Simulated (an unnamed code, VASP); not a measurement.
**One calculation of BaF2, two programs**

```
CELL_PARAMETERS angstrom
0.00000 3.11981 3.11981
3.11981 0.00000 3.11981
3.11981 3.11981 0.00000
ATOMIC_POSITIONS crystal
Ba 0.00000 0.00000 0.00000
F 0.75000 0.75000 0.75000
F 0.25000 0.25000 0.25000
```

Alike in both runs: task relaxation of cell and atoms; functional PBE; k mesh 6 × 6 × 6; occupations gaussian, width 0.02 eV; no spin polarisation.

|  | VASP | unnamed code |
| --- | --- | --- |
| version | VASP 6.6.1 | unnamed code |
| potentials or method | VASP PAW PBE potentials, release 64 (Ba_sv, F), cutoff 600 eV | scalar-relativistic, plane waves, PAW |
| valence electrons in the cell | 24 | 24 |

|  | VASP | unnamed code | unnamed code less VASP |
| --- | --- | --- | --- |
| gap on the k mesh at the Fermi level, each at its own relaxed structure (eV) | 6.60 | 6.75 | +0.147 |
| relaxed volume (Å³/atom) | 20.65 | 20.30 | -0.347 |
| relaxed cell length with the largest relative difference (Å) | 4.441 | 4.416 | -0.0250 |

Neither program's run includes spin-orbit coupling.

Time and hardware:

- unnamed code: 1.1 s of wall time on 2 threads of an AMD EPYC 9R45 (Zen 5), started by `dft run input.yaml --threads 2 --pin off --max-ram 5120MiB --backend cpu --events-out ev --progress --plain --runs-dir out`.

Each time is that of a single run on a host shared with other jobs, which can slow it. The unnamed code's time covers its whole relaxation, of 4 steps. The unnamed code was a development build. These times show the scale of the cost.
